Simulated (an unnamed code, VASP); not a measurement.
**Two plane-wave programs on Sr2Ga**

```
Sr Ga
1.0
     3.83485    0.00000    0.00000
    -1.91742    3.32107    0.00000
     0.00000    0.00000    5.21267
Sr Ga
2 1
Cartesian
  0.0000 2.2140 1.3032
  1.9174 1.1070 3.9095
  0.0000 0.0000 0.0000
```

Change from the starting cell: species swapped into the PtSe2 type (P-3m1, No. 164).

Alike in both runs: task relaxation of cell and atoms; functional PBE; k mesh 6 × 6 × 4; occupations gaussian, width 0.1 eV; no spin polarisation.

|  | VASP | unnamed code |
| --- | --- | --- |
| version | VASP 6.6.1 | unnamed code |
| potentials or method | VASP PAW PBE potentials, release 64 (Sr_sv, Ga_d) | scalar-relativistic, plane waves, PAW |
| plane-wave cutoff (eV) | 600 | 420 |
| valence electrons in the cell | 33 | 33 |

```tsv
	VASP	unnamed code	unnamed code less VASP
gap on the k mesh at the Fermi level, each at its own relaxed structure (eV)	none	none	-
relaxed volume (Å³/atom)	41.20	41.23	+0.030
relaxed length of the cell vector where the two differ most in proportion (Å)	8.043	7.997	-0.0452
```

A gap of «none» marks a metal or a gap that the smearing closes.

Noted on VASP's run: the volume moved by over 15 %.

Run times:

- unnamed code: 57 s of wall time on 1 thread of an AMD EPYC 7B13 (Zen 3), started by `dft run input.yaml --threads 1 --pin off --max-ram 2560MiB --backend cpu --events-out ev --progress --plain --runs-dir out`.

Each time is that of a single run on a host shared with other jobs, which can slow it. The unnamed code's time covers its whole relaxation, of 23 steps. The unnamed code was a development build.
